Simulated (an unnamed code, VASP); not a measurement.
**Two plane-wave programs on C**

INCAR

```
PREC = Accurate
ENCUT = 520
EDIFF = 1E-6
ISMEAR = 0
SIGMA = 0.05
LREAL = False
LASPH = True
NELM = 100
ALGO = Normal
ISIF = 2
LWAVE = False
LCHARG = False
GGA = PS
IVDW = 12
NBANDS = 11
```

KPOINTS

```
regular mesh
0
Gamma
  15 15 15
```

The input POSCAR:

```
C
1.0
    1.2290461105      0.7095901028      3.2829684898
   -1.2290461105      0.7095901028      3.2829684898
    0.0000000000     -1.4191802055      3.2829684898
C
2
Direct
    0.1806762592      0.1806762592      0.1383983302
    0.8193237408      0.8193237408      0.8616016698
```

Input for the unnamed code:

```yaml
crystal:
  lattice:
    - [1.2290461105, 0.7095901028, 3.2829684898]
    - [-1.2290461105, 0.7095901028, 3.2829684898]
    - [0.0, -1.4191802055, 3.2829684898]
  atoms:
    - { symbol: C, position: [0.1806762592, 0.1806762592, 0.1383983302] }
    - { symbol: C, position: [0.8193237408, 0.8193237408, 0.8616016698] }
basis:
  ecutwfc: 520.0
kpoints:
  mp_grid: { grid: [15, 15, 15] }
hamiltonian:
  xc: pbesol
  pseudopotentials: { kind: paw, paw: { folder: soft_1 } }
  dispersion: d3bj
scf:
  occupations: { method: gaussian, width: 0.05 }
output:
  forces: true
  stress: true
  eigenvalues: true
```

Change from the starting cell: mode 4 frozen in at +0.000 Å and mode 6 at +0.060 Å (largest displacements).

Alike in both runs: task single point; functional PBEsol; dispersion D3(BJ); k mesh 15 × 15 × 15; occupations gaussian, width 0.05 eV; no spin polarisation.

|  | VASP | unnamed code |
| --- | --- | --- |
| version | VASP 6.6.1 | unnamed code |
| potentials or method | VASP PAW PBE potentials, release 64 (C) | scalar-relativistic, plane waves, PAW |
| plane-wave cutoff (eV) | 520 | 520 |
| valence electrons in the cell | 8 | 8 |

|  | VASP | unnamed code | unnamed code less VASP |
| --- | --- | --- | --- |
| gap on the k mesh at the Fermi level (eV) | 0.42 | 0.42 | +0.001 |
| least direct gap on the mesh (eV) | 0.43 | 0.43 | 0.000 |
| pressure (GPa) | 6.6 | 6.0 | -0.63 |
| traceless stress, the component that is largest in VASP (GPa) | 16.64 | 15.97 | -0.668 |
| rms of the force components (eV/Å) | 3.245 | 3.237 | -0.0077 |

VASP's potentials were made for PBE, not for PBEsol, and the unnamed code warns of the same on its side. Atom by atom the forces differ by 0.008 eV/Å (rms over components).

Time and hardware:

|  | unnamed code | VASP |
| --- | --- | --- |
| wall time | 8.9 s | not given |
| run on | 1 thread | 1 core |
| processor | AMD EPYC 7R43 (Zen 3) | Intel Xeon 6975P-C (Granite Rapids) |
| launch command | `dft run input.yaml --threads 1 --pin off --max-ram 2048MiB --backend cpu --events-out ev --progress --plain --runs-dir out` | `mpirun -np 1 vasp_std > vasp.out` |

Each run was timed once on a host shared with other jobs, which can slow it. A time includes anything else that the run computed. The unnamed code was a development build.
